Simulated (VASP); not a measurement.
# B26N27 (a cell with a defect) in VASP: single point with PBE

Aim: the single point of B26N27 (a cell with a defect) with PBE.

Everything below comes from runs of VASP 6.6.1. Logs are shortened: lines on timing, memory, paths and dates and some standing lists are left out, and cuts for length are marked.

## (1) The cell of the first run

The cell holds a defect, 53 atoms: a = 7.669 Å, b = 7.669 Å, c = 7.669 Å, α = 60.00°, β = 60.00°, γ = 60.00°.

## (2) Single point, PBE, collinear spin (atoms taken out, then relaxed in part)

INCAR reads:

```
PREC = Accurate ; ENCUT = 520
EDIFF = 1E-7 ; ISMEAR = -1
SIGMA = 0.01 ; LREAL = Auto
LASPH = True ; NELM = 150
ALGO = Normal ; ISIF = 2
LWAVE = False ; LCHARG = False
ISPIN = 2 ; MAGMOM = 0 0 0 0 0 0 0 0 0 0 0 0 0 0 0 0 0 0 0 0 0 0 0 0 0 0 0.5 0 0.5 0 0 0 0.5 0 0 0 0 0 0 0 0 0 0 0 0.5 0 0 0 0 0 0 0 0
LORBIT = 11 ; GGA = PE
NBANDS = 142 ; NELECT = 215.0
```

KPOINTS reads:

```
Automatic mesh
0
Gamma
  3 3 3
```

POSCAR reads:

```
B26N27
1.0
    0.0000000000      5.4225000000      5.4225000000
    5.4225000000      0.0000000000      5.4225000000
    5.4225000000      5.4225000000      0.0000000000
B N
26 27
Direct
    0.0023195477      0.0023195477      0.3263128728
    0.0023195477      0.0023195477      0.6690480318
    0.0023195477      0.3263128728      0.0023195477
    0.0017355359      0.3327548214      0.3327548214
    0.0023195477      0.3263128728      0.6690480318
    0.0023195477      0.6690480318      0.0023195477
    0.0023195477      0.6690480318      0.3263128728
    0.0010422722      0.6663192426      0.6663192426
    0.3263128728      0.0023195477      0.0023195477
    0.3327548214      0.0017355359      0.3327548214
    0.3263128728      0.0023195477      0.6690480318
    0.3327548214      0.3327548214      0.0017355359
    0.3327548214      0.3327548214      0.3327548214
    0.3324848233      0.3324848233      0.6675151767
    0.3263128728      0.6690480318      0.0023195477
    0.3324848233      0.6675151767      0.3324848233
    0.3324848233      0.6675151767      0.6675151767
    0.6690480318      0.0023195477      0.0023195477
    0.6690480318      0.0023195477      0.3263128728
    0.6663192426      0.0010422722      0.6663192426
    0.6690480318      0.3263128728      0.0023195477
    0.6675151767      0.3324848233      0.3324848233
    0.6675151767      0.3324848233      0.6675151767
    0.6663192426      0.6663192426      0.0010422722
    0.6675151767      0.6675151767      0.3324848233
    0.6663192426      0.6663192426      0.6663192426
    0.0894279456      0.0894279456      0.0894279456
    0.0831381635      0.0831381635      0.4168618365
    0.0894279456      0.0894279456      0.7317161632
    0.0831381635      0.4168618365      0.0831381635
    0.0831381635      0.4168618365      0.4168618365
    0.0838262026      0.4160294091      0.7500721942
    0.0894279456      0.7317161632      0.0894279456
    0.0838262026      0.7500721942      0.4160294091
    0.0838262026      0.7500721942      0.7500721942
    0.4168618365      0.0831381635      0.0831381635
    0.4168618365      0.0831381635      0.4168618365
    0.4160294091      0.0838262026      0.7500721942
    0.4168618365      0.4168618365      0.0831381635
    0.4166526274      0.4166526274      0.4166526274
    0.4166526274      0.4166526274      0.7500421178
    0.4160294091      0.7500721942      0.0838262026
    0.4166526274      0.7500421178      0.4166526274
    0.4160294091      0.7500721942      0.7500721942
    0.7317161632      0.0894279456      0.0894279456
    0.7500721942      0.0838262026      0.4160294091
    0.7500721942      0.0838262026      0.7500721942
    0.7500721942      0.4160294091      0.0838262026
    0.7500421178      0.4166526274      0.4166526274
    0.7500721942      0.4160294091      0.7500721942
    0.7500721942      0.7500721942      0.0838262026
    0.7500721942      0.7500721942      0.4160294091
    0.7500000000      0.7500000000      0.7500000000
```

Potentials or basis: VASP PAW PBE potentials, release 64 (B, N).

Started as:

```bash
$ cat potpaw_PBE.64/B/POTCAR potpaw_PBE.64/N/POTCAR > POTCAR
$ mpirun -np 1 vasp_std > vasp.out
```

OUTCAR:

```text
PREC = Accurate
   ENCUT = 520
   EDIFF = 1E-7
   ISMEAR = -1
   LREAL = Auto
   LASPH = True
   NELM = 150
   ISIF = 2
   ISPIN = 2
   LORBIT = 11
   GGA = PE
   NELECT = 215.0

 ion  position               nearest neighbor table
   1  0.002  0.002  0.326-  27 1.49  28 1.58  34 1.58  46 1.58
   2  0.002  0.002  0.669-  29 1.49  28 1.58  35 1.58  47 1.58
   3  0.002  0.326  0.002-  27 1.49  30 1.58  32 1.58  48 1.58
   4  0.002  0.333  0.333-  31 1.56  30 1.56  28 1.56  49 1.58
   5  0.002  0.326  0.669-  29 1.49  31 1.58  50 1.58  32 1.58
   6  0.002  0.669  0.002-  33 1.49  30 1.58  35 1.58  51 1.58
[... 33 lines left out ...]
  40  0.417  0.417  0.417-  14 1.57  16 1.57  22 1.57  13 1.58
  41  0.417  0.417  0.750-  14 1.57  17 1.57  23 1.57  12 1.58
  42  0.416  0.750  0.084-  16 1.56  24 1.57   9 1.58  15 1.58
  43  0.417  0.750  0.417-  16 1.57  17 1.57  25 1.57  10 1.58
  44  0.416  0.750  0.750-  17 1.56  26 1.57  11 1.58  15 1.58
  45  0.732  0.089  0.089-  19 1.49  21 1.49  18 1.49
  46  0.750  0.084  0.416-  22 1.56  20 1.57   1 1.58  19 1.58
  47  0.750  0.084  0.750-  23 1.56  20 1.57   2 1.58  18 1.58
  48  0.750  0.416  0.084-  22 1.56  24 1.57   3 1.58  21 1.58
  49  0.750  0.417  0.417-  22 1.57  23 1.57  25 1.57   4 1.58
  50  0.750  0.416  0.750-  23 1.56  26 1.57   5 1.58  21 1.58
  51  0.750  0.750  0.084-  25 1.56  24 1.57   6 1.58  18 1.58
  52  0.750  0.750  0.416-  25 1.56  26 1.57   7 1.58  19 1.58
  53  0.750  0.750  0.750-   8 1.57  20 1.57  24 1.57  26 1.57

  LATTYP: Found a face centered cubic cell.
 ALAT       =    10.8450000000

  Lattice vectors:

 A1 = (   0.0000000000,   5.4225000000,   5.4225000000)
 A2 = (   5.4225000000,   0.0000000000,   5.4225000000)
 A3 = (   5.4225000000,   5.4225000000,   0.0000000000)

Analysis of symmetry for initial positions (statically):
=====================================================================
 Subroutine PRICEL returns:
 Original cell was already a primitive cell.

 Routine SETGRP: Setting up the symmetry group for a
 face centered cubic supercell.

 Subroutine GETGRP returns: Found 24 space group operations
 (whereof 24 operations were pure point group operations)
 out of a pool of 48 trial point group operations.

The static configuration has the point symmetry T_d .

Analysis of symmetry for dynamics (positions and initial velocities):
=====================================================================
 Subroutine PRICEL returns:
 Original cell was already a primitive cell.

 Routine SETGRP: Setting up the symmetry group for a
 face centered cubic supercell.

[... 241 lines left out ...]
  ext. energy  EPLUGINS =         0.00000000
  ---------------------------------------------------
  free energy    TOTEN  =      -440.52272076 eV

  energy without entropy =     -440.51912448  energy(sigma->0) =     -440.52092262

 E-fermi :   8.6848     XC(G=0): -12.7660

 val. band max:        8.6504693370   @ k =   0.3333   0.3333   0.0000
 cond. band min:       8.6903918063   @ k =  -0.3333   0.3333   0.0000
 fundamental gap:      0.0399224693
 Fermi energy:         8.6847597404

 spin component 1

 k-point     1 :       0.0000    0.0000    0.0000
  band No.  band energies     occupation
      1     -13.1431      1.00000
      2     -10.7610      1.00000
      3     -10.6828      1.00000
      4     -10.6828      1.00000
      5     -10.6828      1.00000
      6     -10.6161      1.00000
[... 477 lines left out ...]
    118      15.4441      0.00000
    119      15.6368      0.00000
 Fermi energy:         8.6847597404

 spin component 2

 k-point     1 :       0.0000    0.0000    0.0000
  band No.  band energies     occupation
      1     -13.1240      1.00000
      2     -10.7441      1.00000
      3     -10.6718      1.00000
      4     -10.6718      1.00000
      5     -10.6718      1.00000
      6     -10.5907      1.00000
[... 477 lines left out ...]
    118      15.4496      0.00000
    119      15.6426      0.00000
 [bands above 119 left out]

------------------------ aborting loop because EDIFF is reached ----------------------------------------

  FORCE on cell =-STRESS in cart. coord.  units (eV):
  Direction    XX          YY          ZZ          XY          YZ          ZX
  --------------------------------------------------------------------------------------
  -------------------------------------------------------------------------------------
  Total       33.3912886     33.3912886     33.3912886     -0.0000000      0.0000000     -0.0000000
  in kB      167.7703011    167.7703011    167.7703011     -0.0000000      0.0000000     -0.0000000
  external PRESSURE =     167.7703011 kB  Pullay stress =       0.0000000 kB

 VOLUME and BASIS-vectors are now :
 -----------------------------------------------------------------------------
  energy-cutoff  :      520.00
  volume of cell :      318.88
      direct lattice vectors                 reciprocal lattice vectors
     0.000000000  5.422500000  5.422500000    -0.092208391  0.092208391  0.092208391
     5.422500000  0.000000000  5.422500000     0.092208391 -0.092208391  0.092208391
     5.422500000  5.422500000  0.000000000     0.092208391  0.092208391 -0.092208391

 POSITION                                       TOTAL-FORCE (eV/Angst)
 -----------------------------------------------------------------------------------
      1.78201      1.78201      0.02516        -0.002165     -0.002165     -0.015231
      3.64049      3.64049      0.02516         0.002165      0.002165     -0.015231
      1.78201      0.02516      1.78201        -0.002165     -0.015231     -0.002165
      3.60873      1.81377      1.81377        -0.003015      0.003015      0.003015
      5.39734      3.64049      1.78201         0.015231      0.002165     -0.002165
      3.64049      0.02516      3.64049         0.002165     -0.015231      0.002165
[... 45 lines left out ...]
      6.32319      6.32319      8.13453         0.002139      0.002139      0.015349
      8.13375      8.13375      8.13375        -0.000000     -0.000000     -0.000000
 -----------------------------------------------------------------------------------
    total drift:                               -0.000005     -0.000005     -0.000004

  FREE ENERGIE OF THE ION-ELECTRON SYSTEM (eV)
  ---------------------------------------------------
  free  energy   TOTEN  =      -440.5227207577 eV

  energy  without entropy=     -440.5191244782  energy(sigma->0) =     -440.52092262

 total charge

# of ion       s       p       d       tot
------------------------------------------
    1        0.688   1.392   0.000   2.079
    2        0.688   1.392   0.000   2.079
    3        0.688   1.392   0.000   2.079
    4        0.683   1.373   0.000   2.055
    5        0.688   1.392   0.000   2.079
    6        0.688   1.392   0.000   2.079
[... 45 lines left out ...]
   52        1.216   2.765   0.000   3.981
   53        1.215   2.763   0.000   3.979
--------------------------------------------------
tot         50.709 110.588   0.000 161.297

 magnetization (x)

# of ion       s       p       d       tot
------------------------------------------
    1       -0.001  -0.001   0.000  -0.002
    2       -0.001  -0.001   0.000  -0.002
    3       -0.001  -0.001   0.000  -0.002
    4       -0.001  -0.002   0.000  -0.002
    5       -0.001  -0.001   0.000  -0.002
    6       -0.001  -0.001   0.000  -0.002
[... 45 lines left out ...]
   52        0.000   0.003   0.000   0.003
   53       -0.000   0.000   0.000   0.000
--------------------------------------------------
tot          0.021   0.740   0.000   0.761
```

Run time: 18 min. Hardware: 1 thread of Oxide Virtual Turin-like, shared host; peak memory 0.76 GiB.

What came out:

* Free energy: -440.5227 eV
* Largest force: 0.016 eV/Å
* Net moment: 1.00 μB per cell
* Site moments: B -0.00; N +0.15, +0.03, +0.00 (each value once) μB
* Valence electrons inside the program's atomic spheres: B 2.08, 2.06, 2.05 (each value once); N 4.00, 3.98 (each value once)

Forces in eV/Å, atoms in the order of the input:
```
B   -0.002 -0.002 -0.015
B    0.002  0.002 -0.015
B   -0.002 -0.015 -0.002
B   -0.003  0.003  0.003
B    0.015  0.002 -0.002
B    0.002 -0.015  0.002
B    0.015 -0.002  0.002
B   -0.003  0.003  0.003
B   -0.015 -0.002 -0.002
B    0.003 -0.003  0.003
B    0.002  0.015 -0.002
B    0.003  0.003 -0.003
B   -0.003 -0.003 -0.003
B    0.000  0.000  0.000
B    0.002 -0.002  0.015
B    0.000  0.000  0.000
B    0.000  0.000  0.000
B   -0.015  0.002  0.002
B   -0.002  0.015  0.002
B    0.003 -0.003  0.003
B   -0.002  0.002  0.015
B    0.000  0.000  0.000
B    0.000  0.000  0.000
B    0.003  0.003 -0.003
B    0.000  0.000  0.000
B   -0.003 -0.003 -0.003
N   -0.004 -0.004 -0.004
N    0.000  0.000 -0.004
N    0.004  0.004 -0.004
N    0.000 -0.004  0.000
N    0.004  0.000  0.000
N    0.002 -0.002 -0.015
N    0.004 -0.004  0.004
N    0.002 -0.015 -0.002
N    0.015 -0.002 -0.002
N   -0.004  0.000  0.000
N    0.000  0.004  0.000
N   -0.002  0.002 -0.015
N    0.000  0.000  0.004
N   -0.002 -0.002 -0.002
N    0.002  0.002 -0.002
N   -0.002 -0.015  0.002
N    0.002 -0.002  0.002
N    0.015  0.002  0.002
N   -0.004  0.004  0.004
N   -0.015  0.002 -0.002
N   -0.002  0.015 -0.002
N   -0.015 -0.002  0.002
N   -0.002  0.002  0.002
N    0.002  0.015  0.002
N   -0.002 -0.002  0.015
N    0.002  0.002  0.015
N    0.000  0.000  0.000
```

Caveat: the cell carries a net charge on a neutralising background, which shifts energy and pressure; the cell differs from its parent crystal (atoms taken out, then relaxed in part); the cell is charged against a uniform background, so pressure and absolute levels hang on convention.
